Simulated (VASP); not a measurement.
# Al2O3: single point with PBE

Al2O3:

```
Al O
1.0
     1.50084    0.86651    5.76671
    -1.50084    0.86651    5.76671
     0.00000   -1.73302    5.76671
Al O
2 3
Cartesian
  0.0212 -0.0267 13.9782
  0.0226 0.0148 5.3632
  0.0050 -0.0122 16.7357
  -0.0075 -0.0406 7.2043
  -0.0317 -0.0368 3.3613
```

- Program: VASP 6.6.1
- Task: single point
- Functional: PBE
- Potentials or basis: VASP PAW PBE potentials, release 64 (Al, O)
- Cutoff: 600 eV
- k mesh: 3 × 3 × 3
- Occupations: gaussian, width 0.1 eV
- Spin: no spin polarisation
- Dipole correction: no
- Further INCAR settings: ALGO = Normal; EDIFF = 1e-06; NBANDS = 20

The pressure is 7.6 GPa. The largest force is 1.298 eV/Å and the band gap on the k mesh is 4.24 eV.

Forces in eV/Å, atoms in the order of the input:
```
Al  -0.311 -0.055  0.515
Al  -0.581 -0.773 -0.866
O    0.402  0.557  0.765
O    0.099  0.158  0.458
O    0.392  0.112 -0.873
```

Stress tensor (GPa, compression positive):
```
 8.66  0.66  0.04
 0.66  6.39 -0.52
 0.04 -0.52  7.61
```

Levels at points of the mesh, in eV from the valence-band top:
```tsv
k point	band 9	band 10	band 11	band 12	band 13	band 14	band 15	band 16
(0.00, 0.00, 0.00)	-1.89	-1.05	-0.95	0.00	4.24	7.78	7.85	12.58
```

It took 67 s on 1 thread of Intel(R) Xeon(R) Platinum 8375C CPU @ 2.90GHz (Ice Lake) (shared host), peak memory 0.29 GiB.

Caveat: the k points lie up to 0.81 Å⁻¹ apart; forces of over 1 eV/Å act on the atoms, so gaps and moduli don't describe the material at rest.
